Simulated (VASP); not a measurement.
Set up this calculation in VASP 6.6.1, as the native input.

* Task: dielectric tensor
* Functional: r2SCAN
* Potentials or basis: VASP PAW PBE potentials, release 64 (Mg, F)
* Cutoff: 580 eV
* k mesh: 4 × 4 × 8
* Occupations: gaussian, width 0.01 eV
* Spin: no spin polarisation
* Dipole correction: no
* Further INCAR settings: ALGO = Normal; EDIFF = 1e-08

The structure of MgF2 lies in POSCAR:

```
MgF2
1.0
    4.5757958346      0.0000000000      0.0000000000
    0.0000000000      4.5757958346      0.0000000000
    0.0000000000      0.0000000000      3.0661825749
Mg F
2 4
Direct
    0.0000000000      0.0000000000      0.0000000000
    0.5000000000      0.5000000000      0.5000000000
    0.3031370265      0.3031370265      0.0000000000
    0.1968629735      0.8031370265      0.5000000000
    0.8031370265      0.1968629735      0.5000000000
    0.6968629735      0.6968629735      0.0000000000
```

This cell differs from its parent crystal: epitaxial xy strain -1.0%.

One way to write it, as run:

INCAR

```
ALGO = Normal
EDIFF = 1E-8
ENCUT = 580
GGA_COMPAT = False
ISIF = 2
ISMEAR = 0
LASPH = True
LCALCEPS = True
LCHARG = False
LMIXTAU = True
LREAL = False
LWAVE = False
METAGGA = R2SCAN
NELM = 120
PREC = Accurate
SIGMA = 0.01
```

KPOINTS

```
k-points
0
Gamma
  4 4 8
```

Potentials or basis: VASP PAW PBE potentials, release 64 (Mg, F).

Launch:

```sh
$ cat potpaw_PBE.64/Mg/POTCAR potpaw_PBE.64/F/POTCAR > POTCAR
$ mpirun -np 1 vasp_std > vasp.out
```

It gave:

The band gap on the k mesh is 8.10 eV and the electronic dielectric tensor (diagonal) is 1.90, 1.90, 1.94. The born charges (mean of the diagonal) is Mg +2.00; F -1.00 e.

Caveat: the cell differs from its parent crystal (epitaxial xy strain -1.0%); the structure was generated, so it needn't be the stable form of MgF2.

Run time: 12 min on 1 thread of Intel(R) Xeon(R) 6975P-C (Granite Rapids), with other jobs on the host, peak memory 0.4 GiB.
